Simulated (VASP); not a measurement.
Input of a VASP 6.6.1 run:

The input INCAR:

```
SYSTEM = Sb
  PREC = Accurate
  ENCUT = 500
  EDIFF = 1E-6
  ISMEAR = -1
  SIGMA = 0.1
  LREAL = .FALSE.
  LASPH = .TRUE.
  NELM = 120
  ALGO = Normal
  ISIF = 2
  LWAVE = .FALSE.
  LCHARG = .FALSE.
  GGA = PS
  NBANDS = 12
  GGA_COMPAT = .FALSE.
```

Contents of KPOINTS:

```
Automatic mesh
0
G
  7 5 5
  0 0 0
```

The input POSCAR:

```
Sb
1.0
    3.0586616250      0.0000000000      0.0000000000
    0.0000000000      4.2587682402      0.0000000000
   -0.0381205934      0.0000000000      4.3159114163
Sb
2
Direct
    0.9886110000      0.7500000000      0.7588340000
    0.0113890000      0.2500000000      0.2411660000
```

Potentials or basis: VASP PAW PBE potentials, release 64 (Sb).

Run with:

```console
$ cat potpaw_PBE.64/Sb/POTCAR > POTCAR
$ mpirun -np 1 vasp_std > vasp.out
```

(1) Estimate the pressure.

(2) Predict the band gap on the k mesh.

Results:

(1) 1.7 GPa.

(2) zero (bands 5 and 6 overlap by 7.23 eV).

Caveat: the PAW data sets were made with another functional, which shifts forces and pressure a little; spin-orbit coupling is left out, which moves the levels of the heavy elements.

Time and hardware: the PBEsol single point behind this (2 atoms in its input) took 15 s of wall time on one MPI rank of Intel Xeon 8481C. The host was shared with other jobs.
